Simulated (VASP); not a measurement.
Runs of VASP 6.6.1 on Ho2BN3. The structure is that of space group P6/mmm (No. 191), or close to it. The cells are those of the table. The cell was generated, and may not be a known phase.

```csv
task,cell,k mesh,gap on the mesh (eV),pressure (GPa),relaxed volume (Å³/atom)
single point,"a = 7.212, b = 7.212, c = 5.297 Å, angles 90.0, 90.0, 120.0°, 6 atoms",6 × 6 × 4,none,0.3,-
relaxation of cell and atoms,"relaxed from a = 5.367, b = 5.367, c = 4.239 Å, angles 90.0, 90.0, 120.0°, 6 atoms",6 × 6 × 4,none,0.1,33.70
single point,"a = 7.206, b = 7.206, c = 6.278 Å, angles 90.0, 90.0, 120.0°, 6 atoms",6 × 6 × 8,none,0.3,-
relaxation of cell and atoms,"relaxed from a = 7.206, b = 7.206, c = 6.278 Å, angles 90.0, 90.0, 120.0°, 6 atoms",6 × 6 × 6,none,0.0,47.46
single point,"a = 5.367, b = 5.367, c = 4.239 Å, angles 90.0, 90.0, 120.0°, 6 atoms",6 × 6 × 4,none,(a),-
single point,"a = 7.206, b = 7.206, c = 6.278 Å, angles 90.0, 90.0, 120.0°, 6 atoms",6 × 6 × 6,none,0.3,-
```

Alike in all rows: level PBE; potentials or basis VASP PAW PBE potentials, release 64 (Ho_3, B, N), 4f in core; no spin polarisation; cutoff (eV) 600; smearing gaussian 0.1 eV.

Question: Fill in the values left out.

Answer: (a) 152.2.

Caveats: some runs use coarse meshes; spin-orbit coupling is left out, which moves the levels of the heavy elements; the 4f electrons are frozen in the core, so they carry no moment and show no levels; the run has no spin polarisation; the volume moved by over 15 % at a fixed basis, so the end points are rough (at least some runs).

A k mesh can miss the band edges, and the runs leave out spin-orbit coupling on Ho.

A gap of «none» marks levels without a gap at the run's occupations.

Wall times with 6 atoms in the input: PBE single point (4 runs), 83 s to 8.4 min each; PBE cell relaxation (2 runs), 19 to 27 min each. They ran on one MPI rank of AMD EPYC 7R43 (Zen 3) or Intel Xeon Platinum 8259CL (Skylake/Cascade Lake). Launch command: `mpirun -np 1 vasp_std > vasp.out`. This isn't a like-for-like benchmark. The hosts were shared, so the times are rough.
